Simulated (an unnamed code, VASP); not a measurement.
**SiO2 in VASP and in the unnamed code**

```
CELL_PARAMETERS angstrom
6.52656 3.92512 4.94532
-6.52656 3.92512 4.94532
0.00000 -7.85023 4.94532
ATOMIC_POSITIONS crystal
Si 0.34358 0.10206 0.86359
Si 0.10416 0.85730 0.33821
Si 0.89172 0.32228 0.10531
Si 0.14270 0.89584 0.66179
Si 0.89794 0.65642 0.13641
Si 0.67772 0.10828 0.89469
Si 0.65642 0.89794 0.13641
Si 0.89584 0.14270 0.66179
Si 0.10828 0.67772 0.89469
Si 0.85730 0.10416 0.33821
Si 0.10206 0.34358 0.86359
Si 0.32228 0.89172 0.10531
O 0.29780 0.96731 0.74034
O 0.03269 0.70220 0.25966
O 0.75758 0.24242 0.00000
O 0.70220 0.03269 0.25966
O 0.96731 0.29780 0.74034
O 0.24242 0.75758 0.00000
O 0.67413 0.95542 0.97601
O 0.02279 0.02279 0.65550
O 0.95542 0.67413 0.97601
O 0.97721 0.97721 0.34450
O 0.04458 0.32587 0.02399
O 0.32587 0.04458 0.02399
O 0.23576 0.92187 0.24987
O 0.24181 0.24181 0.84082
O 0.92187 0.23576 0.24987
O 0.07813 0.76424 0.75013
O 0.76424 0.07813 0.75013
O 0.75819 0.75819 0.15918
O 0.48782 0.84315 0.15263
O 0.15685 0.51218 0.84737
O 0.82876 0.17124 0.50000
O 0.51218 0.15685 0.84737
O 0.84315 0.48782 0.15263
O 0.17124 0.82876 0.50000
```

Change from the starting cell: x stretched by -4 %, ions relaxed.

Alike in both runs: functional PBE; k mesh 3 × 3 × 3; occupations fermi-dirac, width 0.02 eV; no spin polarisation.

The unnamed code relaxed the structure, and its values are those at the end. VASP's run is a single point on that final structure, the one shown.

|  | VASP | unnamed code |
| --- | --- | --- |
| version | VASP 6.6.1 | unnamed code |
| potentials or method | VASP PAW PBE potentials, release 64 (Si, O) | plane-wave PAW, scalar-relativistic |
| plane-wave cutoff (eV) | 520 | 420 |
| valence electrons in the cell | 192 | 192 |

The unnamed code gave:

```
gap on the k mesh at the Fermi level (eV) : 5.80
pressure (GPa)                            : 1.7
rms of the force components (eV/Å)        : 0.003
```

Question: Which values does VASP return?

Answer: gap on the k mesh at the Fermi level (eV): 5.79; pressure (GPa): 1.8; rms of the force components (eV/Å): 0.014.

With one functional, cell and mesh, what is left measures potentials, basis and numerics. The unnamed code's warnings: stress scf threshold loose, xc potential rough in thin density.

Run times:

|  | VASP | unnamed code |
| --- | --- | --- |
| wall time | not given | 128 s |
| run on | 1 core | 4 threads |
| processor | virtual AMD Turin | Arm Neoverse V2 |
| launch command | `mpirun -np 1 vasp_std > vasp.out` | `dft run input.yaml --threads 4 --pin off --max-ram 8192MiB --backend cpu --events-out ev --progress --plain --runs-dir out` |

Each time is that of a single run on a host shared with other jobs, which can slow it. The unnamed code's time covers its whole relaxation, of 7 steps. The unnamed code was a development build.
